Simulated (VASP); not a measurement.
Input of a VASP 6.6.1 run:

The input INCAR:

```
SYSTEM = Na
PREC = Accurate ; ENCUT = 600
EDIFF = 1E-6 ; ISMEAR = -1
SIGMA = 0.1 ; LREAL = .False.
LASPH = .True. ; NELM = 80
ALGO = Normal ; ISIF = 3
LWAVE = .False. ; LCHARG = .False.
GGA = PE ; IBRION = 2
NSW = 32 ; EDIFFG = -0.005
PSTRESS = 51.0
```

Contents of KPOINTS:

```
regular mesh
0
Gamma
  13 13 7
  0 0 0
```

File POSCAR:

```
Na
1.0
    3.3252537821      0.0000000000      0.0000000000
   -1.6626268911      2.8797542493      0.0000000000
    0.0000000000      0.0000000000      5.4760281984
Na
2
Direct
    0.3333333333      0.6666666667      0.2500000000
    0.6666666667      0.3333333333      0.7500000000
```

Potentials or basis: VASP PAW PBE potentials, release 64 (Na_pv).

Launch:

```console
$ cat potpaw_PBE.64/Na_pv/POTCAR > POTCAR
$ mpirun -np 1 vasp_std > vasp.out
```

(1) Estimate the band gap on the k mesh.

(2) Predict the space group after relaxing (to 0.05 Å).

(3) Estimate the relaxed volume.

Results:

(1) zero (band 7 reaches 3.30 eV, above the bottom of band 8 at -0.86 eV).

(2) P6_3/mmc (No. 194).

(3) 26.19 Å³/atom.

Caveat: the cell is relaxed towards a set pressure, so the enthalpy falls and the energy may rise.

Timing: the PBE cell relaxation behind this (2 atoms in its input) took 55 s (wall time) on one MPI rank of Intel Xeon Platinum 8259CL (Skylake/Cascade Lake). The host was shared with other jobs, which can slow a run.
